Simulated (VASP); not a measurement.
TiTc, 2 atoms in the cell. Symmetry: Pm-3m, No. 221, cubic system. The conventional cell has a = 3.110 Å, b = 3.110 Å, c = 3.110 Å, α = 90.00°, β = 90.00°, γ = 90.00°. Within 3.6 Å of Ti (site symmetry m-3m) lie 8 Tc at 2.69 Å and 6 Ti at 3.11 Å. Within 3.6 Å of Tc (site symmetry m-3m) lie 8 Ti at 2.69 Å and 6 Tc at 3.11 Å. 

* Program: VASP 6.6.1
* Task: single point
* Functional: PBEsol
* Potentials or basis: VASP PAW PBE potentials, release 64 (Ti_sv, Tc_pv)
* Cutoff: 500 eV
* k mesh: 9 × 9 × 9
* Occupations: methfessel-paxton, width 0.1 eV
* Spin: no spin polarisation
* Dipole correction: no
* Further INCAR settings: ALGO = Normal; EDIFF = 1e-06; NBANDS = 20

Potentials or basis: VASP PAW PBE potentials, release 64 (Ti_sv, Tc_pv).

Run with:

```bash
$ cat potpaw_PBE.64/Ti_sv/POTCAR potpaw_PBE.64/Tc_pv/POTCAR > POTCAR
$ mpirun -np 1 vasp_std > vasp.out
```

Hardware: 1 thread of Intel Xeon 8481C, with other jobs on the host.

Task: Estimate the wall time of this run.

Result: Wall time 13 s on 1 thread of Intel Xeon 8481C, with other jobs on the host, peak memory 0.15 GiB. Counts: scf iterations 14, k points 35.
